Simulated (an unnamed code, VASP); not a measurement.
**One calculation of MgO, two programs**

File INCAR:

```
  ALGO = Normal
  EDIFF = 1E-6
  ENCUT = 600
  GGA = CA
  GGA_COMPAT = F
  ISIF = 2
  ISMEAR = 0
  LASPH = T
  LCHARG = T
  LELF = T
  LREAL = F
  LVHAR = T
  LWAVE = F
  NBANDS = 15
  NELM = 120
  PREC = Accurate
  SIGMA = 0.1
```

Contents of KPOINTS:

```
k-points
0
Gamma
  8 8 8
```

File POSCAR:

```
MgO
1.0
    0.0000000000      2.1245000000      2.1245000000
    2.1245000000      0.0000000000      2.1245000000
    2.1245000000      2.1245000000      0.0000000000
Mg O
1 1
Direct
    0.0000000000      0.0000000000      0.0000000000
    0.5000000000      0.5000000000      0.5000000000
```

Input for the unnamed code:

```yaml
crystal:
  lattice:
    - [0.0, 2.1245, 2.1245]
    - [2.1245, 0.0, 2.1245]
    - [2.1245, 2.1245, 0.0]
  atoms:
    - { symbol: Mg, position: [0.0, 0.0, 0.0] }
    - { symbol: O, position: [0.5, 0.5, 0.5] }
basis:
  ecutwfc: 600.0
kpoints:
  mp_grid: { grid: [8, 8, 8] }
hamiltonian:
  xc: lda
  pseudopotentials: { kind: paw, paw: { folder: soft_1 } }
scf:
  occupations: { method: gaussian, width: 0.1 }
output:
  forces: true
  stress: true
  eigenvalues: true
```

Alike in both runs: task single point; functional LDA; k mesh 8 × 8 × 8; occupations gaussian, width 0.1 eV; no spin polarisation.

```csv
,VASP,unnamed code
version,VASP 6.6.1,unnamed code
potentials or method,"VASP PAW LDA potentials, release 64 (Mg_sv, O), cutoff 600 eV","scalar-relativistic, plane waves, PAW"
valence electrons in the cell,16,16
```

|  | VASP | unnamed code | unnamed code less VASP |
| --- | --- | --- | --- |
| gap on the k mesh at the Fermi level (eV) | 4.43 | 4.41 | -0.018 |
| least direct gap on the mesh (eV) | 4.43 | 4.41 | -0.018 |

LDA's correlation is that of Perdew and Zunger in VASP and of Perdew and Wang (1992) in the unnamed code.

Noted on VASP's run: the cutoff is short for stress, so the pressure is rough.

Cost of the runs:

- unnamed code: 0.41 s of wall time on 3 threads of an Intel Xeon at 2.3 GHz, started by `dft run input.yaml --threads 3 --pin off --max-ram 6144MiB --backend cpu --events-out ev --progress --plain --runs-dir out`.

Each run was timed once on a shared host, so it is rough. A time includes anything else that the run computed. The unnamed code was a development build.
